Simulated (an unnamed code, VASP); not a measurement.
**Two plane-wave programs on InAsS3**

```
In As S
1.0
     3.60211    2.07968    3.69824
    -3.60211    2.07968    3.69824
     0.00000   -4.15935    3.69824
In As S
1 1 3
Direct
  0.85708 0.85708 0.85708
  0.54670 0.54670 0.54670
  0.58631 0.58631 0.12869
  0.12869 0.58631 0.58631
  0.58631 0.12869 0.58631
```

Change from the starting cell: species swapped into the KIO3 type (R3m, No. 160).

Alike in both runs: task relaxation of cell and atoms; functional PBE; k mesh 6 × 6 × 6; occupations gaussian, width 0.01 eV; no spin polarisation.

```csv
,VASP,unnamed code
version,VASP 6.6.1,unnamed code
potentials or method,"VASP PAW PBE potentials, release 64 (In_d, As, S)","scalar-relativistic, plane waves, PAW"
plane-wave cutoff (eV),500,420
valence electrons in the cell,36,46
```

The unnamed code gave:

```
gap on the k mesh at the Fermi level, each at its own relaxed structure (eV)  : 0.16
relaxed volume (Å³/atom)                                                      : 33.31
relaxed length of the cell vector where the two differ most in proportion (Å) : 5.574
```

Task: Estimate VASP's values.

Result: gap on the k mesh at the Fermi level, each at its own relaxed structure (eV): 0.18; relaxed volume (Å³/atom): 33.29; relaxed length of the cell vector where the two differ most in proportion (Å): 5.572.

VASP's potentials hold 36 valence electrons a cell and the unnamed code's 46, so a difference there can come from the potentials and not from the codes. The unnamed code's warnings: xc potential rough in thin density.

How long it took:

|  | VASP | unnamed code |
| --- | --- | --- |
| wall time | not given | 91 s |
| run on | 1 core | 1 thread |
| processor | virtual AMD Turin | Intel Xeon at 2.7 GHz |
| launch command | `mpirun -np 1 vasp_std > vasp.out` | `dft run input.yaml --threads 1 --pin off --max-ram 2560MiB --backend cpu --events-out ev --progress --plain --runs-dir out` |

Each run was timed once on a shared host, so it is rough. The unnamed code's time covers its whole relaxation, of 4 steps. The unnamed code was a development build.
